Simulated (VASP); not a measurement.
A run of VASP 6.6.1 is set up as follows.

Contents of INCAR:

```
PREC     = Accurate       # precision mode
ENCUT    = 600            # plane-wave cutoff, eV
EDIFF    = 1E-6           # SCF threshold, eV
ISMEAR   = 0              # smearing method
SIGMA    = 0.05           # smearing width, eV
LREAL    = False          # projectors in reciprocal space
LASPH    = True           # aspherical terms in the spheres
NELM     = 120            # most SCF steps
ALGO     = Normal         # electronic algorithm
ISIF     = 2              # what is computed and relaxed
LWAVE    = False          # write WAVECAR
LCHARG   = False          # write CHGCAR
GGA      = PE             # functional
NBANDS   = 11             # bands
GGA_COMPAT= False
```

The input KPOINTS:

```
regular mesh
0
Gamma
  6 6 6
```

Contents of POSCAR:

```
MgSe
1.0
    0.0000000000      2.7255000000      2.7255000000
    2.7255000000      0.0000000000      2.7255000000
    2.7255000000      2.7255000000      0.0000000000
Se Mg
1 1
Direct
    0.4869070000      0.5045460000      0.4975680000
    0.0032170000     -0.0091710000     -0.0084890000
```

Potentials or basis: VASP PAW PBE potentials, release 64 (Se, Mg).

Run with:

```sh
$ cat potpaw_PBE.64/Se/POTCAR potpaw_PBE.64/Mg/POTCAR > POTCAR
$ mpirun -np 1 vasp_std > vasp.out
```

(1) Predict the band gap on the k mesh.

(2) What does it give for the pressure?

(3) What does it give for the largest force?

Results:

(1) 1.80 eV (least direct gap 2.60 eV).

(2) 2.0 GPa.

(3) 0.153 eV/Å.

The PBE single point behind this (2 atoms in its input) needed 51 s (wall time) on one MPI rank of AMD EPYC 7R43 (Zen 3). The host was shared with other jobs.
